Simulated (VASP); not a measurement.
AgSn: single point with PBE

System: AgSn, a sheet with vacuum.

```
Ag Sn
1.0
     4.72408    0.00000    0.00000
    -2.36204    4.09118    0.00000
     0.00000    0.00000   16.00000
Ag Sn
1 1
Direct
  0.33333 0.66667 0.53821
  0.66667 0.33333 0.46179
```

```json
{"Program": "VASP 6.6.1", "Task": "single point", "Functional": "PBE", "Potentials or basis": "VASP PAW PBE potentials, release 64 (Ag, Sn_d)", "Cutoff": "400 eV", "k mesh": "6 × 6 × 1", "Occupations": "gaussian, width 0.1 eV", "Spin": "no spin polarisation", "Dipole correction": "yes", "Further INCAR settings": "ALGO = Normal; EDIFF = 1e-06; NBANDS = 20; NELMDL = -8"}
```

| Quantity | Value |
| --- | --- |
| Largest force | 0.589 eV/Å |
| Band gap on the k mesh | zero (an odd number of electrons rules out a gap without spin polarisation) |

Forces on the atoms (eV/Å):
```
Ag   0.000  0.000 -0.589
Sn   0.000  0.000  0.589
```

Levels at points of the mesh, in eV from the Fermi level:
| k point | band 10 | band 11 | band 12 | band 13 | band 14 | band 15 |
| --- | --- | --- | --- | --- | --- | --- |
| (0.00, 0.00, 0.00) | -3.89 | -3.89 | -1.09 | 1.95 | 1.95 | 2.29 |
| (0.50, 0.00, 0.00) | -3.84 | -3.65 | -2.21 | 0.18 | 0.80 | 2.34 |

Wall time 92 s on 1 thread of Intel Xeon 8481C (shared host), peak memory 0.32 GiB.

Caveat: spin-orbit coupling is left out, which moves the levels of the heavy elements.
